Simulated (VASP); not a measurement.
Set up this calculation in VASP 6.6.1, as the native input.

| Quantity | Value |
| --- | --- |
| Task | single point |
| Functional | PBE |
| Dispersion | D3(BJ) |
| Potentials or basis | VASP PAW PBE potentials, release 64 (Si, Ge_d, Mg) |
| Cutoff | 520 eV |
| k mesh | 6 × 6 × 1 |
| Occupations | gaussian, width 0.1 eV |
| Spin | no spin polarisation |
| Dipole correction | yes |
| Further INCAR settings | ALGO = Normal; EDIFF = 1e-06; NBANDS = 47; NELMDL = -8 |

The structure of MgSi4Ge4 lies in POSCAR:

```
MgSi4Ge4
1.0
    7.8413033376     -0.0000000001      0.0000000000
   -3.9206516688      6.7907678892      0.0000000000
    0.0000000000      0.0000000000     16.0880094426
Si Ge Mg
4 4 1
Direct
    0.1666666667      0.3333333334      0.2851819213
    0.1666666667      0.8333333334      0.2851819213
    0.6666666667      0.3333333334      0.2851819213
    0.6666666667      0.8333333333      0.2851819213
    0.3333333333      0.1666666667      0.2486323752
    0.3333333333      0.6666666666      0.2486323752
    0.8333333333      0.1666666667      0.2486323752
    0.8333333333      0.6666666666      0.2486323752
    0.3333333333      0.4166666666      0.4432251422
```

The input as run:

INCAR

```
SYSTEM = MgSi4Ge4
PREC = Accurate
ENCUT = 520
EDIFF = 1E-6
ISMEAR = 0
SIGMA = 0.1
LREAL = .FALSE.
LASPH = .TRUE.
NELM = 120
ALGO = Normal
ISIF = 2
LWAVE = .FALSE.
LCHARG = .FALSE.
LDIPOL = .TRUE.
IDIPOL = 3
DIPOL = 0.5 0.5 0.286
GGA = PE
IVDW = 12
NBANDS = 47
GGA_COMPAT = .FALSE.
NELMDL = -8
```

KPOINTS

```
Automatic mesh
0
G
  6 6 1
  0 0 0
```

Potentials or basis: VASP PAW PBE potentials, release 64 (Si, Ge_d, Mg).

Run with:

```sh
$ cat potpaw_PBE.64/Si/POTCAR potpaw_PBE.64/Ge_d/POTCAR potpaw_PBE.64/Mg/POTCAR > POTCAR
$ mpirun -np 1 vasp_std > vasp.out
```

Results of the run:

* Largest force: 0.385 eV/Å
* Band gap on the k mesh: 0.15 eV (least direct gap 0.27 eV)
* Dispersion energy per atom: -0.182 eV

It took 27 min on 1 thread of Intel Xeon 8259CL (shared host), peak memory 1.1 GiB.
